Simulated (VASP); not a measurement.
# Sb in VASP: notebook, part 2 of 2

VASP 6.6.1.

**3. Single point, PBEsol+D4**

This run uses another cell than the first one.

INCAR

```
SYSTEM = Sb
PREC = Accurate ; ENCUT = 400
EDIFF = 1E-6 ; ISMEAR = 0
SIGMA = 0.03 ; LREAL = .False.
LASPH = .True. ; NELM = 120
ALGO = Normal ; ISIF = 2
LWAVE = .False. ; LCHARG = .False.
LDIPOL = .True. ; IDIPOL = 3
DIPOL = 0.5 0.5 0.289 ; GGA = PS
IVDW = 13 ; NBANDS = 12
GGA_COMPAT = .False. ; NELMDL = -8
```

KPOINTS

```
Automatic mesh
0
Gamma
  12 12 1
  0 0 0
```

POSCAR

```
Sb
1.0
    4.0135999030      0.0000000000      0.0000000000
   -2.0067999515      3.4758794766      0.0000000000
    0.0000000000      0.0000000000     27.1000000030
Sb
2
Direct
    0.3333333333      0.6666666667      0.2584154077
    0.6666666667      0.3333333333      0.3190753671
```

Potentials or basis: VASP PAW PBE potentials, release 64 (Sb).

Command:

```
> cat potpaw_PBE.64/Sb/POTCAR > POTCAR
> mpirun -np 1 vasp_std > vasp.out
```

OUTCAR:

```text
SYSTEM = Sb
   PREC = Accurate
   ENCUT = 400
   EDIFF = 1E-6
   ISMEAR = 0
   LREAL = .False.
   LASPH = .True.
   NELM = 120
   ISIF = 2
   GGA = PS
   IVDW = 13
   NELMDL = -8

 ion  position               nearest neighbor table
   1  0.333  0.667  0.258-   2 2.84   2 2.84   2 2.84
   2  0.667  0.333  0.319-   1 2.84   1 2.84   1 2.84

  LATTYP: Found a hexagonal cell.
 ALAT       =     4.0135999030
 C/A-ratio  =     6.7520432175

  Lattice vectors:

 A1 = (   4.0135999030,   0.0000000000,   0.0000000000)
 A2 = (  -2.0067999515,   3.4758794766,   0.0000000000)
 A3 = (   0.0000000000,   0.0000000000,  27.1000000030)

Analysis of symmetry for initial positions (statically):
=====================================================================
 Subroutine PRICEL returns:
 Original cell was already a primitive cell.

 Routine SETGRP: Setting up the symmetry group for a
 hexagonal supercell.

 Subroutine GETGRP returns: Found 12 space group operations
 (whereof  6 operations were pure point group operations)
 out of a pool of 24 trial point group operations.

The static configuration has the point symmetry C_3v.
 The point group associated with its full space group is D_3d.

Analysis of symmetry for dynamics (positions and initial velocities):
=====================================================================
 Subroutine PRICEL returns:
 Original cell was already a primitive cell.

 Routine SETGRP: Setting up the symmetry group for a
 hexagonal supercell.

 Subroutine GETGRP returns: Found 12 space group operations
 (whereof  6 operations were pure point group operations)
 out of a pool of 24 trial point group operations.

The dynamic configuration has the point symmetry C_3v.
 The point group associated with its full space group is D_3d.

 Subroutine INISYM returns: Found 12 space group operations
 (whereof  6 operations are pure point group operations),
 and found     1 'primitive' translations

----------------------------------------------------------------------------------------

                                     Primitive cell

  volume of cell :     378.0664

  direct lattice vectors                    reciprocal lattice vectors
     4.013599903  0.000000000  0.000000000     0.249152886  0.143848486  0.000000000
    -2.006799952  3.475879477  0.000000000     0.000000000  0.287696972  0.000000000
     0.000000000  0.000000000 27.100000003     0.000000000  0.000000000  0.036900369

  length of vectors
     4.013599903  4.013599903 27.100000003     0.287696972  0.287696972  0.036900369

  position of ions in fractional coordinates (direct lattice)
     0.333333333  0.666666667  0.258415408
     0.666666667  0.333333333  0.319075367

  ion indices of the primitive-cell ions
   primitive index   ion index
                 1           1
                 2           2

----------------------------------------------------------------------------------------

 KPOINTS: Automatic mesh

Automatic generation of k-mesh.
 Grid dimensions read from file:
 generate k-points for:   12   12    1

 Generating k-lattice:

[... 42 lines left out ...]
   ions per type =               2
   NGX,Y,Z   is equivalent  to a cutoff of  11.60, 11.60, 11.04 a.u.
   NGXF,Y,Z  is equivalent  to a cutoff of  23.20, 23.20, 22.08 a.u.
 SYSTEM =  Sb
   PREC   = accura    normal or accurate (medium, high low for compatibility)
   ISTART =      0    job   : 0-new  1-cont  2-samecut
   ICHARG =      2    charge: 1-file 2-atom 10-const
   ISPIN  =      1    spin polarized calculation?
   LNONCOLLINEAR =      F non collinear calculations
   LSORBIT =      F    spin-orbit coupling
   LASPH  =      T    aspherical Exc in radial PAW
   ENCUT  =  400.0 eV  29.40 Ry    5.42 a.u.   6.55  6.55 44.19*2*pi/ulx,y,z
   NELM   =    120;   NELMIN=  2; NELMDL= -8     # of ELM steps
   EDIFF  = 0.1E-05   stopping-criterion for ELM
   LREAL  =      F    real-space projection
   EDIFFG = 0.1E-04   stopping-criterion for IOM
   NSW    =      0    number of steps for IOM
   IBRION =     -1    ionic relax: 0-MD 1-quasi-New 2-CG
   NFREE  =      0    steps in history (QN), initial steepest desc. (CG)
   ISIF   =      2    stress and relaxation
   ISYM   =      2    0-nonsym 1-usesym 2-fastsym
   POTIM  = 0.5000    time-step for ionic-motion
   TEBEG  =    0.0;   TEEND  =   0.0 temperature during run
   PSTRESS=    0.0 pullay stress
   NELECT =      10.0000    total number of electrons
   NUPDOWN=      -1.0000    fix difference up-down
   EMIN   =  10.00;   EMAX   =-10.00  energy-range for DOS
   EFERMI =   0.00;   METHOD = LEGACY
   ISMEAR =     0;   SIGMA  =   0.03  broadening in eV -4-tet -1-fermi 0-gaus
   EFERMI_NEDOS =   21; number of points for ismear=-14 and -15
   IALGO  =     38    algorithm
   IMIX   =      4    mixing-type and parameters
     AMIX     =   0.40;   BMIX     =  1.00
     AMIX_MAG =   1.60;   BMIX_MAG =  1.00
  volume/ion in A,a.u.               =     189.03      1275.66
  Fermi-wavevector in a.u.,A,eV,Ry     =   0.487774  0.921760  3.237148  0.237924
  Thomas-Fermi vector in A             =   1.489235
   LORBIT       =      0    0 simple, 1 ext, 2 COOP (PROOUT), +10 PAW based schemes
   GGA     = PS    functional components
   LHFCALC =     F    Hartree Fock is set to
   AEXX    =    0.0000 exact exchange contribution
   IVDW    =    13    specifies the selected vdW correction
   LEPSILON=     F    determine dielectric tensor
   LRPA    =     F    only Hartree local field effects (RPA)
 non-spin polarized calculation
 Gauss-broadening in eV      SIGMA  =   0.03
  energy-cutoff  :      400.00
  volume of cell :      378.07
 maximum number of plane-waves:      6989
 NGX is ok and might be reduce to    28

 dipolmoment           0.000000      0.000000      0.000000 electrons x Angstroem

 number of electron      10.0000000 magnetization

 dipolmoment           0.000000      0.000000     -0.000000 electrons x Angstroem

 Free energy of the ion-electron system (eV)
  ---------------------------------------------------
  ext. energy  EPLUGINS =         0.00000000
  ---------------------------------------------------
  free energy    TOTEN  =        -8.73203332 eV

  energy without entropy =       -8.73203332  energy(sigma->0) =       -8.73203332

 E-fermi :  -2.7483     XC(G=0):  -2.0417

 val. band max:       -2.9111640832   @ k =   0.0000   0.0000   0.0000
 cond. band min:      -1.8313420081   @ k =   0.3333  -0.0000   0.0000
 fundamental gap:      1.0798220751
 Fermi energy:        -2.7483317958

 k-point     1 :       0.0000    0.0000    0.0000
  band No.  band energies     occupation
      1     -14.7131      2.00000
      2      -9.4663      2.00000
      3      -3.8172      2.00000
      4      -2.9112      2.00000
      5      -2.9112      2.00000
      6      -1.2104      0.00000
      7      -0.0815      0.00000
      8      -0.0815      0.00000
      9       1.3008      0.00000
     10       1.5856      0.00000
     11       1.9765      0.00000
     12       2.2400      0.00000
[... 256 lines left out ...]
 k-point    19 :       0.3333    0.3333    0.0000
  band No.  band energies     occupation
      1     -11.6495      2.00000
      2     -11.6495      2.00000
      3      -6.8395      2.00000
      4      -4.9504      2.00000
      5      -4.9504      2.00000
      6      -1.7175      0.00000
      7       0.5966      0.00000
      8       0.5966      0.00000
      9       3.5988      0.00000
     10       4.5121      0.00000
     11       4.5121      0.00000
     12       4.8939      0.00000

------------------------ aborting loop because EDIFF is reached ----------------------------------------

 vacuum level on the upper side and lower side of the slab       (xc-potential included)        -0.006        -0.006

  DFT-D4 for vdW energy calculation

  Edisp (eV):   -0.26844

  FORCE on cell =-STRESS in cart. coord.  units (eV):
  Direction    XX          YY          ZZ          XY          YZ          ZX
  --------------------------------------------------------------------------------------
  -------------------------------------------------------------------------------------
  Total       0.08367     0.08367     0.19484     0.00000     0.00000    -0.00000
  in kB       0.35456     0.35456     0.82570     0.00000     0.00000    -0.00000
  external pressure =        0.51 kB  Pullay stress =        0.00 kB

 VOLUME and BASIS-vectors are now :
 -----------------------------------------------------------------------------
  energy-cutoff  :      400.00
  volume of cell :      378.07
      direct lattice vectors                 reciprocal lattice vectors
     4.013599903  0.000000000  0.000000000     0.249152886  0.143848486  0.000000000
    -2.006799952  3.475879477  0.000000000     0.000000000  0.287696972  0.000000000
     0.000000000  0.000000000 27.100000003     0.000000000  0.000000000  0.036900369

 POSITION                                       TOTAL-FORCE (eV/Angst)
 -----------------------------------------------------------------------------------
     -0.00000      2.31725      7.00306         0.000000     -0.000000     -0.120311
      2.00680      1.15863      8.64694        -0.000000      0.000000      0.120311
 -----------------------------------------------------------------------------------
    total drift:                               -0.000000      0.000000     -0.000004

  FREE ENERGIE OF THE ION-ELECTRON SYSTEM (eV)
  ---------------------------------------------------
  free  energy   TOTEN  =        -9.0004727796 eV

  energy  without entropy=       -9.0004727796  energy(sigma->0) =       -9.00047278

 vacuum level on the upper side and lower side of the slab         1.805         1.804
```

OSZICAR:

```text
N       E                     dE             d eps       ncg     rms          rms(c)
DAV:   1     0.517049585699E+02    0.51705E+02   -0.23322E+03   456   0.422E+02
DAV:   2    -0.431295030729E+01   -0.56018E+02   -0.50561E+02   712   0.772E+01
DAV:   3    -0.871775418348E+01   -0.44048E+01   -0.43963E+01   624   0.290E+01
[... 13 lines left out ...]
DAV:  17    -0.873199098009E+01   -0.36665E-04   -0.27941E-06   552   0.519E-03    0.885E-04
DAV:  18    -0.873201329902E+01   -0.22319E-04   -0.16407E-06   616   0.293E-03    0.620E-04
DAV:  19    -0.873202456043E+01   -0.11261E-04   -0.28451E-07   548   0.129E-03    0.336E-04
DAV:  20    -0.873203237459E+01   -0.78142E-05   -0.29893E-07   532   0.111E-03    0.849E-05
DAV:  21    -0.873203331857E+01   -0.94399E-06   -0.10023E-08   516   0.249E-04
   1 F= -.90004728E+01 E0= -.90004728E+01  d E =-.377323E-16
```

Run time: 1.8 min. Hardware: 1 thread of Intel Xeon 8481C, shared host; peak memory 0.36 GiB.

What came out:

| Property | Result |
| --- | --- |
| Free energy | -9.0005 eV |
| Largest force | 0.120 eV/Å |
| Band gap on the k mesh | 1.08 eV (least direct gap 1.70 eV) |
| Dispersion energy per atom | -0.134 eV |

Forces on the atoms (eV/Å):
```
Sb   0.000  0.000 -0.120
Sb   0.000  0.000  0.120
```

Levels at points of the mesh, in eV from the valence-band top:
```csv
k point,band 1,band 2,band 3,band 4,band 5,band 6,band 7,band 8,band 9,band 10
"(0.00, 0.00, 0.00)",-11.80,-6.56,-0.91,0.00,0.00,1.70,2.83,2.83,4.21,4.50
"(0.50, 0.00, 0.00)",-9.70,-8.03,-3.27,-1.74,-1.71,1.49,2.22,3.55,4.86,6.84
```

Caveat: the PAW data sets were made with another functional, which shifts forces and pressure a little; spin-orbit coupling is left out, which moves the levels of the heavy elements.
